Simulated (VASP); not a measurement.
# BaC3 (P6_3/mmc) in VASP: notebook

BaC3 is run at these levels: PBE; tasks: single point, relaxation of cell and atoms.

Program: VASP 6.6.1. These are calculated values, not measurements. Logs are shortened: lines on timing, memory, paths and dates and some standing lists are left out, and cuts for length are marked.

### Step 1. The cell of the first run

Symmetry: P6_3/mmc, No. 194, hexagonal system. Conventional cell: a = 5.539 Å, b = 5.539 Å, c = 6.336 Å, α = 90.00°, β = 90.00°, γ = 120.00°. Ba (site symmetry -6m2) has 6 C at 2.88 Å within 3.8 Å. Within 1.9 Å of C (site symmetry mm2) lie 2 C at 1.42 Å.

### Step 2. Single point, PBE

Input file INCAR:

```
SYSTEM = BaC3
ALGO = Normal ; EDIFF = 1E-6
ENCUT = 520 ; GGA = PE
ISIF = 2 ; ISMEAR = 0
LASPH = .True. ; LCHARG = .False.
LREAL = .False. ; LWAVE = .False.
NBANDS = 32 ; NELM = 60
PREC = Accurate ; SIGMA = 0.02
```

Input file KPOINTS:

```
k-points
0
Gamma
  6 6 6
  0 0 0
```

Input file POSCAR:

```
BaC3
1.0
    5.5386877951      0.0000000000      0.0000000000
   -2.7693438975      4.7966443342      0.0000000000
    0.0000000000      0.0000000000      6.3356270039
Ba C
2 6
Direct
    0.3333333333      0.6666666667      0.2500000000
    0.6666666667      0.3333333333      0.7500000000
    0.9146626907      0.8293253815      0.2500000000
    0.0853373093      0.9146626907      0.7500000000
    0.1706746185      0.0853373093      0.2500000000
    0.0853373093      0.1706746185      0.7500000000
    0.9146626907      0.0853373093      0.2500000000
    0.8293253815      0.9146626907      0.7500000000
```

Potentials or basis: VASP PAW PBE potentials, release 64 (Ba_sv, C).

The run is started by

```sh
$ cat potpaw_PBE.64/Ba_sv/POTCAR potpaw_PBE.64/C/POTCAR > POTCAR
$ mpirun -np 1 vasp_std > vasp.out
```

OUTCAR:

```text
SYSTEM = BaC3
   EDIFF = 1E-6
   ENCUT = 520
   GGA = PE
   ISIF = 2
   ISMEAR = 0
   LASPH = .True.
   LREAL = .False.
   NELM = 60
   PREC = Accurate

 ion  position               nearest neighbor table
   1  0.333  0.667  0.250-   5 2.88   3 2.88   5 2.88   3 2.88   7 2.88   7 2.88   2 4.50   2 4.50
                             2 4.50   2 4.50   2 4.50   2 4.50
   2  0.667  0.333  0.750-   8 2.88   6 2.88   8 2.88   6 2.88   4 2.88   4 2.88   1 4.50   1 4.50
                             1 4.50   1 4.50   1 4.50   1 4.50
   3  0.915  0.829  0.250-   7 1.42   5 1.42   1 2.88   1 2.88
   4  0.085  0.915  0.750-   6 1.42   8 1.42   2 2.88   2 2.88
   5  0.171  0.085  0.250-   7 1.42   3 1.42   1 2.88   1 2.88
   6  0.085  0.171  0.750-   4 1.42   8 1.42   2 2.88   2 2.88
   7  0.915  0.085  0.250-   3 1.42   5 1.42   1 2.88   1 2.88
   8  0.829  0.915  0.750-   4 1.42   6 1.42   2 2.88   2 2.88

  LATTYP: Found a hexagonal cell.
 ALAT       =     5.5386877951
 C/A-ratio  =     1.1438859236

  Lattice vectors:

 A1 = (   5.5386877951,   0.0000000000,   0.0000000000)
 A2 = (  -2.7693438975,   4.7966443342,   0.0000000000)
 A3 = (   0.0000000000,   0.0000000000,   6.3356270039)

Analysis of symmetry for initial positions (statically):
=====================================================================
 Subroutine PRICEL returns:
 Original cell was already a primitive cell.

 Routine SETGRP: Setting up the symmetry group for a
 hexagonal supercell.

 Subroutine GETGRP returns: Found 24 space group operations
 (whereof 12 operations were pure point group operations)
 out of a pool of 24 trial point group operations.

The static configuration has the point symmetry D_3d.
 The point group associated with its full space group is D_6h.

Analysis of symmetry for dynamics (positions and initial velocities):
=====================================================================
 Subroutine PRICEL returns:
 Original cell was already a primitive cell.

 Routine SETGRP: Setting up the symmetry group for a
 hexagonal supercell.

 Subroutine GETGRP returns: Found 24 space group operations
 (whereof 12 operations were pure point group operations)
 out of a pool of 24 trial point group operations.

The dynamic configuration has the point symmetry D_3d.
 The point group associated with its full space group is D_6h.

 Subroutine INISYM returns: Found 24 space group operations
 (whereof 12 operations are pure point group operations),
 and found     1 'primitive' translations

[... 105 lines left out ...]
   NELM   =     60;   NELMIN=  2; NELMDL= -5     # of ELM steps
   EDIFF  = 0.1E-05   stopping-criterion for ELM
   LREAL  =      F    real-space projection
[... 7 lines left out ...]
   TEBEG  =    0.0;   TEEND  =   0.0 temperature during run
   PSTRESS=    0.0 pullay stress
   NELECT =      44.0000    total number of electrons
   NUPDOWN=      -1.0000    fix difference up-down
   EMIN   =  10.00;   EMAX   =-10.00  energy-range for DOS
   EFERMI =   0.00;   METHOD = LEGACY
   ISMEAR =     0;   SIGMA  =   0.02  broadening in eV -4-tet -1-fermi 0-gaus
   EFERMI_NEDOS =   21; number of points for ismear=-14 and -15
   IALGO  =     38    algorithm
   IMIX   =      4    mixing-type and parameters
     AMIX     =   0.40;   BMIX     =  1.00
     AMIX_MAG =   1.60;   BMIX_MAG =  1.00
  volume/ion in A,a.u.               =      21.04       141.98
  Fermi-wavevector in a.u.,A,eV,Ry     =   1.046761  1.978092 14.908033  1.095710
  Thomas-Fermi vector in A             =   2.181613
   LORBIT       =      0    0 simple, 1 ext, 2 COOP (PROOUT), +10 PAW based schemes
   GGA     = PE    functional components
   LHFCALC =     F    Hartree Fock is set to
   AEXX    =    0.0000 exact exchange contribution
   IVDW    =     0    specifies the selected vdW correction
   LEPSILON=     F    determine dielectric tensor
   LRPA    =     F    only Hartree local field effects (RPA)
 non-spin polarized calculation
 Gauss-broadening in eV      SIGMA  =   0.02
  energy-cutoff  :      520.00
  volume of cell :      168.32
 maximum number of plane-waves:      4566
 NGX is ok and might be reduce to    42

 number of electron      43.9999999 magnetization

 Free energy of the ion-electron system (eV)
  ---------------------------------------------------
  ext. energy  EPLUGINS =         0.00000000
  ---------------------------------------------------
  free energy    TOTEN  =       -52.08984024 eV

  energy without entropy =      -52.08984024  energy(sigma->0) =      -52.08984024

 E-fermi :   1.2617     XC(G=0):  -8.3673

 val. band max:        1.1118519157   @ k =   0.0000   0.0000   0.0000
 cond. band min:       2.3092913305   @ k =   0.5000   0.0000   0.0000
 fundamental gap:      1.1974394148
 Fermi energy:         1.2617004693

 k-point     1 :       0.0000    0.0000    0.0000
  band No.  band energies     occupation
      1     -25.8334      2.00000
      2     -25.7961      2.00000
      3     -16.1425      2.00000
      4     -15.8243      2.00000
      5     -11.3697      2.00000
      6     -11.1417      2.00000
[... 829 lines left out ...]
     31       7.0056      0.00000
     32       7.0089      0.00000

 [... further k-points ...]

------------------------ aborting loop because EDIFF is reached ----------------------------------------

  FORCE on cell =-STRESS in cart. coord.  units (eV):
  Direction    XX          YY          ZZ          XY          YZ          ZX
  --------------------------------------------------------------------------------------
  -------------------------------------------------------------------------------------
  Total        1.4790172      1.4790172     -0.0201234      0.0000000     -0.0000000      0.0000000
  in kB       14.0782865     14.0782865     -0.1915482      0.0000000     -0.0000000      0.0000000
  external PRESSURE =       9.3216749 kB  Pullay stress =       0.0000000 kB

 VOLUME and BASIS-vectors are now :
 -----------------------------------------------------------------------------
  energy-cutoff  :      520.00
  volume of cell :      168.32
      direct lattice vectors                 reciprocal lattice vectors
     5.538687795  0.000000000  0.000000000     0.180548180  0.104239540  0.000000000
    -2.769343898  4.796644334  0.000000000     0.000000000  0.208479080  0.000000000
     0.000000000  0.000000000  6.335627004     0.000000000  0.000000000  0.157837575

 POSITION                                       TOTAL-FORCE (eV/Angst)
 -----------------------------------------------------------------------------------
     -0.00000      3.19776      1.58391        -0.000000      0.000000      0.000000
      2.76934      1.59888      4.75172        -0.000000      0.000000      0.000000
      2.76934      3.97798      1.58391        -0.000000     -0.148482     -0.000000
     -2.06036      4.38731      4.75172         0.128589     -0.074241      0.000000
      0.70899      0.40933      1.58391         0.128589      0.074241      0.000000
      0.00000      0.81867      4.75172         0.000000      0.148482      0.000000
      4.82970      0.40933      1.58391        -0.128589      0.074241      0.000000
      2.06036      4.38731      4.75172        -0.128589     -0.074241     -0.000000
 -----------------------------------------------------------------------------------
    total drift:                                0.000000     -0.000000      0.000000

  FREE ENERGIE OF THE ION-ELECTRON SYSTEM (eV)
  ---------------------------------------------------
  free  energy   TOTEN  =       -52.0898402406 eV

  energy  without entropy=      -52.0898402406  energy(sigma->0) =      -52.08984024
```

stdout:

```text
POSCAR found type information on POSCAR BaC
 POSCAR found :  2 types and       8 ions
 scaLAPACK will be used
 LDA part: xc-table for (Slater+PW92), standard interpolation
 POSCAR, INCAR and KPOINTS ok, starting setup
 FFT: planning ... GRIDC
 FFT: planning ... GRID_SOFT
 FFT: planning ... GRID
 WAVECAR not read
 entering main loop
```

It took 1.9 min on 1 thread of Intel Xeon 6975P-C (Granite Rapids), shared host; peak memory 0.34 GiB.

What came out:

```
Free energy            : -52.0898 eV
Pressure               : 0.9 GPa
Largest force          : 0.148 eV/Å
Band gap on the k mesh : 1.20 eV (least direct gap 1.41 eV)
```

Forces in eV/Å, atoms in the order of the input:
```
Ba   0.000  0.000  0.000
Ba   0.000  0.000  0.000
C    0.000 -0.148  0.000
C    0.129 -0.074  0.000
C    0.129  0.074  0.000
C    0.000  0.148  0.000
C   -0.129  0.074  0.000
C   -0.129 -0.074  0.000
```

Caveat: spin-orbit coupling is left out, which moves the levels of the heavy elements. A k mesh can miss the band edges.

[end of part 1 of 2]
